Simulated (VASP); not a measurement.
The system is Zn2CdTe3.

```
Zn Cd Te
1.0
    -2.85164    2.85164    4.98519
     2.85164   -2.85164    4.98519
     2.85164    2.85164   -4.98519
Zn Cd Te
2 1 3
Direct
  0.72078 0.72078 0.00000
  0.27922 0.27922 0.00000
  0.50000 0.50000 0.00000
  0.75000 0.25000 0.50000
  0.25000 0.75000 0.50000
  0.00000 0.00000 0.00000
```

The cell was generated, and may not be a known phase.

| Property | Result |
| --- | --- |
| Program | VASP 6.6.1 |
| Task | relaxation of cell and atoms |
| Functional | PBE |
| Potentials or basis | VASP PAW PBE potentials, release 64 (Zn, Cd, Te) |
| Cutoff | 600 eV |
| k mesh | 4 × 4 × 4 |
| Occupations | gaussian, width 0.1 eV |
| Spin | no spin polarisation |

At the start: pressure 5.1 GPa; volume 27.03 Å³/atom.

**Question.** Where does the relaxation end?

**Answer.** Over 10 steps the energy falls by 247.2 meV/atom and the volume is 28.21 Å³/atom (+4.4 %); space group I4/mmm (No. 139, to 0.1 Å) before and after.

Step by step:
```csv
step,energy change (eV),largest force (eV/Å),pressure (GPa),volume (Å³)
1,0.0000,4.2252,5.14,162.16
2,-1.3242,0.3350,-2.52,182.02
3,-1.3447,0.5517,-1.84,177.62
4,-1.3474,0.4879,-2.03,178.56
5,-1.4398,0.3784,-0.36,170.12
6,-1.4468,0.3427,0.28,167.36
7,-1.4616,0.2710,0.21,167.55
8,-1.4809,0.0537,0.18,168.04
9,-1.4810,0.0295,0.16,168.09
10,-1.4832,0.0217,-0.11,169.26
```

Final structure:
```
CELL_PARAMETERS angstrom
-2.77444 2.77444 5.49727
2.77444 -2.77444 5.49727
2.77444 2.77444 -5.49727
ATOMIC_POSITIONS crystal
Zn 0.74994 0.74994 0.00000
Zn 0.25006 0.25006 0.00000
Cd 0.50000 0.50000 0.00000
Te 0.75000 0.25000 0.50000
Te 0.25000 0.75000 0.50000
Te 0.00000 0.00000 0.00000
```

Time and hardware: the PBE cell relaxation behind this (6 atoms in its input) took 7.1 min of wall time on one MPI rank of AMD EPYC 9R45 (Zen 5). Command: `mpirun -np 1 vasp_std > vasp.out`. The host was shared with other jobs, which can slow a run.
